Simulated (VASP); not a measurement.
# ErH (P4/mmm) in VASP: single point with PBE

Aim: the single point of ErH with PBE.

Program: VASP 6.6.1. These are calculated values, not measurements. Logs are shortened: lines on timing, memory, paths and dates and some standing lists are left out, and cuts for length are marked.

## (1) The cell of the first run

The structure is tetragonal, space group P4/mmm (No. 123). The conventional cell has a = 3.191 Å, b = 3.191 Å, c = 3.425 Å, α = 90.00°, β = 90.00°, γ = 90.00°. Within 3.0 Å of Er (site symmetry 4/mmm) lie 4 H at 2.26 Å. H (site symmetry 4/mmm) has 4 Er at 2.26 Å within 3.0 Å.

The cell was generated, and may not be a known phase.

## (2) Single point, PBE

File INCAR:

```
SYSTEM = ErH
PREC = Accurate ; ENCUT = 690
EDIFF = 1E-6 ; ISMEAR = 0
SIGMA = 0.1 ; LREAL = .False.
LASPH = .True. ; NELM = 300
ALGO = All ; ISIF = 2
LWAVE = .False. ; LCHARG = .False.
GGA = PE ; NBANDS = 18
GGA_COMPAT = .False. ; LMAXMIX = 6
ISEARCH = 1 ; KPAR = 4
```

File KPOINTS:

```
regular mesh
0
Gamma
  6 6 6
  0 0 0
```

File POSCAR:

```
ErH
1.0
    3.1912991836      0.0000000000      0.0000000000
    0.0000000000      3.1912991836      0.0000000000
    0.0000000000      0.0000000000      3.4251482921
Er H
1 1
Direct
    0.0000000000      0.0000000000      0.5000000000
    0.5000000000      0.5000000000      0.5000000000
```

Potentials or basis: VASP PAW PBE potentials, release 64 (Er, H).

Command:

```sh
$ cat potpaw_PBE.64/Er/POTCAR potpaw_PBE.64/H/POTCAR > POTCAR
$ mpirun -np 4 vasp_std > vasp.out
```

OUTCAR:

```text
SYSTEM = ErH
   PREC = Accurate
   ENCUT = 690
   EDIFF = 1E-6
   ISMEAR = 0
   LREAL = .False.
   LASPH = .True.
   NELM = 300
   ISIF = 2
   GGA = PE

 ion  position               nearest neighbor table
   1  0.000  0.000  0.500-   2 2.26   2 2.26   2 2.26   2 2.26
   2  0.500  0.500  0.500-   1 2.26   1 2.26   1 2.26   1 2.26

  LATTYP: Found a simple tetragonal cell.
 ALAT       =     3.1912991836
 C/A-ratio  =     1.0732770872

  Lattice vectors:

 A1 = (   3.1912991836,   0.0000000000,   0.0000000000)
 A2 = (   0.0000000000,   3.1912991836,   0.0000000000)
 A3 = (   0.0000000000,   0.0000000000,   3.4251482921)

Analysis of symmetry for initial positions (statically):
=====================================================================
 Subroutine PRICEL returns:
 Original cell was already a primitive cell.

 Routine SETGRP: Setting up the symmetry group for a
 simple tetragonal supercell.

 Subroutine GETGRP returns: Found 16 space group operations
 (whereof 16 operations were pure point group operations)
 out of a pool of 16 trial point group operations.

The static configuration has the point symmetry D_4h.

Analysis of symmetry for dynamics (positions and initial velocities):
=====================================================================
 Subroutine PRICEL returns:
 Original cell was already a primitive cell.

 Routine SETGRP: Setting up the symmetry group for a
 simple tetragonal supercell.

 Subroutine GETGRP returns: Found 16 space group operations
 (whereof 16 operations were pure point group operations)
 out of a pool of 16 trial point group operations.

The dynamic configuration has the point symmetry D_4h.

 Subroutine INISYM returns: Found 16 space group operations
 (whereof 16 operations are pure point group operations),
 and found     1 'primitive' translations

----------------------------------------------------------------------------------------

                                     Primitive cell

  volume of cell :      34.8830

  direct lattice vectors                    reciprocal lattice vectors
     3.191299184  0.000000000  0.000000000     0.313352006  0.000000000  0.000000000
     0.000000000  3.191299184  0.000000000     0.000000000  0.313352006  0.000000000
     0.000000000  0.000000000  3.425148292     0.000000000  0.000000000  0.291958162

  length of vectors
     3.191299184  3.191299184  3.425148292     0.313352006  0.313352006  0.291958162

[... 79 lines left out ...]
   NELM   =    300;   NELMIN=  2; NELMDL= -5     # of ELM steps
   EDIFF  = 0.1E-05   stopping-criterion for ELM
   LREAL  =      F    real-space projection
   EDIFFG = 0.1E-04   stopping-criterion for IOM
   NSW    =      0    number of steps for IOM
   IBRION =     -1    ionic relax: 0-MD 1-quasi-New 2-CG
   NFREE  =      0    steps in history (QN), initial steepest desc. (CG)
   ISIF   =      2    stress and relaxation
   ISYM   =      2    0-nonsym 1-usesym 2-fastsym
   POTIM  = 0.5000    time-step for ionic-motion
   TEBEG  =    0.0;   TEEND  =   0.0 temperature during run
   PSTRESS=    0.0 pullay stress
   NELECT =      23.0000    total number of electrons
   NUPDOWN=      -1.0000    fix difference up-down
   EMIN   =  10.00;   EMAX   =-10.00  energy-range for DOS
   EFERMI =   0.00;   METHOD = LEGACY
   ISMEAR =     0;   SIGMA  =   0.10  broadening in eV -4-tet -1-fermi 0-gaus
   EFERMI_NEDOS =   21; number of points for ismear=-14 and -15
   IALGO  =     58    algorithm
   IMIX   =      4    mixing-type and parameters
     AMIX     =   0.40;   BMIX     =  1.00
     AMIX_MAG =   1.60;   BMIX_MAG =  1.00
  volume/ion in A,a.u.               =      17.44       117.70
  Fermi-wavevector in a.u.,A,eV,Ry     =   1.424883  2.692639 27.623806  2.030292
  Thomas-Fermi vector in A             =   2.545327
   LORBIT       =      0    0 simple, 1 ext, 2 COOP (PROOUT), +10 PAW based schemes
   GGA     = PE    functional components
   LHFCALC =     F    Hartree Fock is set to
   AEXX    =    0.0000 exact exchange contribution
   IVDW    =     0    specifies the selected vdW correction
   LEPSILON=     F    determine dielectric tensor
   LRPA    =     F    only Hartree local field effects (RPA)
 non-spin polarized calculation
 Gauss-broadening in eV      SIGMA  =   0.10
  energy-cutoff  :      690.00
  volume of cell :       34.88
 maximum number of plane-waves:      1476
 NGX is ok and might be reduce to    28

 number of electron      22.9999988 magnetization

 Free energy of the ion-electron system (eV)
  ---------------------------------------------------
  ext. energy  EPLUGINS =         0.00000000
  ---------------------------------------------------
  free energy    TOTEN  =        -7.34513796 eV

  energy without entropy =       -7.22287755  energy(sigma->0) =       -7.28400775

 E-fermi :   1.9938     XC(G=0):  -9.8921

 val. band max:        1.9927950346   @ k =   0.5000   0.0000   0.1667
 cond. band min:       1.9970263341   @ k =   0.1667   0.1667   0.5000
 fundamental gap:      0.0042312995
 Fermi energy:         1.9938370652

 k-point     1 :       0.0000    0.0000    0.0000
  band No.  band energies     occupation
      1     -46.2166      2.00000
      2     -20.3889      2.00000
      3     -20.2400      2.00000
      4     -20.2400      2.00000
      5      -4.9649      2.00000
      6       1.1825      2.00000
[... 481 lines left out ...]
      5      -1.1667      2.00000
      6       1.2929      2.00000
[... 10 lines left out ...]
     17       7.9255      0.00000
     18      11.2851      0.00000

 [... further k-points ...]

------------------------ aborting loop because EDIFF is reached ----------------------------------------

  FORCE on cell =-STRESS in cart. coord.  units (eV):
  Direction    XX          YY          ZZ          XY          YZ          ZX
  --------------------------------------------------------------------------------------
  -------------------------------------------------------------------------------------
  Total        0.4179452      0.4179452      0.3541815      0.0000000      0.0000000     -0.0000000
  in kB       19.1962109     19.1962109     16.2675442      0.0000000      0.0000000     -0.0000000
  external PRESSURE =      18.2199886 kB  Pullay stress =       0.0000000 kB

 VOLUME and BASIS-vectors are now :
 -----------------------------------------------------------------------------
  energy-cutoff  :      690.00
  volume of cell :       34.88
      direct lattice vectors                 reciprocal lattice vectors
     3.191299184  0.000000000  0.000000000     0.313352006  0.000000000  0.000000000
     0.000000000  3.191299184  0.000000000     0.000000000  0.313352006  0.000000000
     0.000000000  0.000000000  3.425148292     0.000000000  0.000000000  0.291958162

 POSITION                                       TOTAL-FORCE (eV/Angst)
 -----------------------------------------------------------------------------------
      0.00000      0.00000      1.71257         0.000000      0.000000      0.000000
      1.59565      1.59565      1.71257         0.000000      0.000000      0.000000
 -----------------------------------------------------------------------------------
    total drift:                                0.000000     -0.000000      0.000000

  FREE ENERGIE OF THE ION-ELECTRON SYSTEM (eV)
  ---------------------------------------------------
  free  energy   TOTEN  =        -7.3451379562 eV

  energy  without entropy=       -7.2228766738  energy(sigma->0) =       -7.28400732
```

OSZICAR:

```text
N       E                     dE             d eps       ncg     rms           ort
DAV:   1     0.157780066614E+03    0.15778E+03   -0.11428E+04   720   0.106E+04
DAV:   2     0.221755013604E+02   -0.13560E+03   -0.12807E+03   720   0.601E+02
DAV:   3    -0.349850776584E+01   -0.25674E+02   -0.25133E+02   720   0.170E+02
DAV:   4    -0.727560647896E+01   -0.37771E+01   -0.36844E+01   720   0.534E+01
[... 12 lines left out ...]
CGA:  63    -0.734513387969E+01   -0.78105E-06   -0.75918E-06   720   0.147E-04  -0.796E-06
CGA:  64    -0.734513560790E+01   -0.17282E-05   -0.17315E-05   720   0.840E-05   0.504E-06
CGA:  65    -0.734513598337E+01   -0.37547E-06   -0.43994E-06   720   0.586E-05   0.714E-06
CGA:  66    -0.734513735419E+01   -0.13708E-05   -0.13305E-05   720   0.938E-05   0.520E-06
CGA:  67    -0.734513795619E+01   -0.60200E-06   -0.55426E-06   720   0.385E-05  -0.562E-06
   1 F= -.73451380E+01 E0= -.72840073E+01  d E =-.122261E+00
```

It took 3.3 min on 4 MPI ranks of AMD EPYC 7R43 (Zen 3), shared host; peak memory 0.19 GiB.

What came out:

```
Free energy            : -7.3451 eV
Pressure               : 1.8 GPa
Band gap on the k mesh : zero (an odd number of electrons rules out a gap without spin polarisation)
```

Caveat: spin-orbit coupling is left out, which moves the levels of the heavy elements; an odd number of electrons without spin polarisation forces a metal; a magnetic or distorted state may lie lower; semilocal functionals describe open f shells poorly, which spoils levels, moments and volumes.
